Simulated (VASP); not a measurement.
Write the native input for VASP 6.6.1 that does the following.

| Quantity | Value |
| --- | --- |
| Task | single point |
| Functional | PBEsol |
| Potentials or basis | VASP PAW PBE potentials, release 64 (B, As) |
| Cutoff | 520 eV |
| k mesh | 2 × 2 × 2 |
| Occupations | fermi-dirac, width 0.112 eV |
| Spin | no spin polarisation |
| Dipole correction | no |
| Further INCAR settings | LREAL = Auto; ALGO = Normal; EDIFF = 1e-06; NBANDS = 46 |

The structure of BAs lies in POSCAR:

```
BAs
1.0
    0.0000000000      4.7837352089      4.7837352089
    4.7837352089      0.0000000000      4.7837352089
    4.7837352089      4.7837352089      0.0000000000
B As
8 8
Direct
   -0.0105014174     -0.0014262913      0.0152318213
   -0.0062409391     -0.0209208904      0.5122020540
   -0.0170713880      0.5028411680      0.0255254513
   -0.0107190297      0.5085427796      0.4998840646
    0.5115284173     -0.0015670809     -0.0040523773
    0.4952652888      0.0019338445      0.5025669054
    0.4918770369      0.5244020395      0.0038159512
    0.5091920630      0.5073000269      0.4997220573
    0.1292198404      0.1274170650      0.1154707516
    0.1343253696      0.1144760268      0.6299347410
    0.1426606972      0.6243416221      0.1181888159
    0.1202676308      0.6255165408      0.6274046052
    0.6171021955      0.1238006441      0.1267433237
    0.6095464888      0.1310806248      0.6242596778
    0.6267159174      0.6154918430      0.1325359729
    0.6246355347      0.6222829797      0.6234272738
```

The input as run:

INCAR

```
PREC = Accurate
ENCUT = 520
EDIFF = 1E-6
ISMEAR = -1
SIGMA = 0.112
LREAL = Auto
LASPH = True
NELM = 100
ALGO = Normal
ISIF = 2
LWAVE = False
LCHARG = False
GGA = PS
NBANDS = 46
```

KPOINTS

```
regular mesh
0
Gamma
  2 2 2
```

Potentials or basis: VASP PAW PBE potentials, release 64 (B, As).

Command:

```console
$ cat potpaw_PBE.64/B/POTCAR potpaw_PBE.64/As/POTCAR > POTCAR
$ mpirun -np 1 vasp_std > vasp.out
```

Results of the run:

```yaml
Pressure: 1.4 GPa
Largest_force: 3.275 eV/Å
Band_gap_on_the_k_mesh: 0.48 eV
```

Caveat: the k points lie up to 0.57 Å⁻¹ apart; the PAW data sets were made with another functional, which shifts forces and pressure a little.

It took 96 s on 1 thread of AMD EPYC 7R13 Processor (Zen 3), with other jobs on the host, peak memory 0.32 GiB.
